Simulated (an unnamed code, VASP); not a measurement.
## CdS: VASP beside the unnamed code

The input POSCAR:

```
CdS
1.0
    0.0000000000      2.8969255847      2.8969255847
    2.8969255847      0.0000000000      2.8969255847
    2.8969255847      2.8969255847      0.0000000000
Cd S
1 1
Direct
    0.0000000000      0.0000000000      0.0000000000
    0.7500000000      0.7500000000      0.7500000000
```

INCAR.step1

```
SYSTEM = CdS
PREC = Accurate ; ENCUT = 470
EDIFF = 1E-5 ; ISMEAR = -1
SIGMA = 0.05 ; LREAL = .FALSE.
LASPH = .TRUE. ; NELM = 120
ALGO = Normal ; ISIF = 2
LWAVE = .TRUE. ; LCHARG = .FALSE.
NBANDS = 20 ; GGA = PE
GGA_COMPAT = .FALSE.
```

File INCAR.step2:

```
SYSTEM = CdS
PREC = Accurate ; ENCUT = 470
EDIFF = 1E-6 ; ISMEAR = -1
SIGMA = 0.05 ; LREAL = .FALSE.
LASPH = .TRUE. ; NELM = 120
ALGO = Normal ; ISIF = 2
LWAVE = .FALSE. ; LCHARG = .FALSE.
GGA = PS ; LHFCALC = .TRUE.
AEXX = 0.25 ; HFSCREEN = 0.207
PRECFOCK = Normal ; NBANDS = 20
ISTART = 1 ; GGA_COMPAT = .FALSE.
```

Contents of KPOINTS:

```
regular mesh
0
G
  4 4 4
  0 0 0
```

Contents of input.yaml:

```yaml
crystal:
  lattice:
    - [0.0, 2.8969255847, 2.8969255847]
    - [2.8969255847, 0.0, 2.8969255847]
    - [2.8969255847, 2.8969255847, 0.0]
  atoms:
    - { symbol: Cd, position: [0.0, 0.0, 0.0] }
    - { symbol: S, position: [0.75, 0.75, 0.75] }
hamiltonian:
  xc:
    exchange: hjs_pbesol
    correlation: pbesol
    exx: { coeff: 0.25, omega: 0.207 }
  pseudopotentials: { kind: paw }
kpoints:
  mp_grid: { grid: [4, 4, 4] }
scf:
  occupations: { method: fermi_dirac, width: 0.05 }
output:
  forces: true
  stress: true
  eigenvalues: true
```

Alike in both runs: task single point; functional PBEsol-based screened hybrid with a share of 0.25 of exact exchange and HFSCREEN = 0.207; k mesh 4 × 4 × 4; occupations fermi-dirac, width 0.05 eV; no spin polarisation.

|  | VASP | unnamed code |
| --- | --- | --- |
| version | VASP 6.6.1 | unnamed code |
| potentials or method | VASP PAW PBE potentials, release 64 (Cd_sv_GW, S) | unnamed-code PAW |
| plane-wave cutoff (eV) | 470 | 420 |
| valence electrons in the cell | 26 | 26 |

```tsv
	VASP	unnamed code	unnamed code less VASP
gap on the k mesh at the Fermi level (eV)	2.07	2.07	0.000
least direct gap on the mesh (eV)	2.07	2.07	0.000
```

VASP's potentials were made for PBE, not for PBEsol-based screened hybrid.

The k mesh is coarse, so the values compare programs but aren't converged.

Run times:

- unnamed code: 7.8 s of wall time on 2 threads of an AMD EPYC 7B13 (Zen 3), started by `dft run input.yaml --threads 2 --pin off --max-ram 5632MiB --backend cpu --events-out ev --progress --plain --runs-dir out`.

Each time is that of a single run on a host shared with other jobs, which can slow it. A time includes anything else that the run computed. The unnamed code was a development build. These times show the scale of the cost.
